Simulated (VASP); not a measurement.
# ZnO: single point with revPBE

The system is ZnO.

```xyz
4
Lattice="3.2493 0.0000 0.0000 -1.6247 2.8140 0.0000 0.0000 0.0000 7.2057" Properties=species:S:1:pos:R:3 pbc="T T T"
Zn    0.0000    1.8760    2.6029
Zn    1.6247    0.9380    0.0000
O     1.6247    0.9380    1.9730
O     0.0000    1.8760    4.5759
```

| Item | Value |
| --- | --- |
| Program | VASP 6.6.1 |
| Task | single point |
| Functional | revPBE |
| Potentials or basis | VASP PAW PBE potentials, release 64 (Zn, O) |
| Cutoff | 520 eV |
| k mesh | 5 × 5 × 3 |
| Occupations | gaussian, width 0.02 eV |
| Spin | no spin polarisation |

* Largest force: 1.854 eV/Å
* Band gap on the k mesh: zero (bands 18 and 19 overlap by 0.23 eV)

Forces in eV/Å, atoms in the order of the input:
```
Zn   0.000  0.000  1.854
Zn   0.000  0.000 -1.170
O    0.000  0.000 -0.950
O    0.000  0.000  0.266
```

Levels at points of the mesh, in eV from the Fermi level:
| k point | band 16 | band 17 | band 18 | band 19 | band 20 | band 21 |
| --- | --- | --- | --- | --- | --- | --- |
| (0.00, 0.00, 0.00) | -1.43 | -1.34 | 0.22 | 0.22 | 2.96 | 5.80 |

Wall time 14 s on 1 thread of Intel(R) Xeon(R) 6975P-C (Granite Rapids) (shared host), peak memory 0.17 GiB.

Caveat: the k points lie up to 0.45 Å⁻¹ apart; the PAW data sets were made with another functional, which shifts forces and pressure a little.
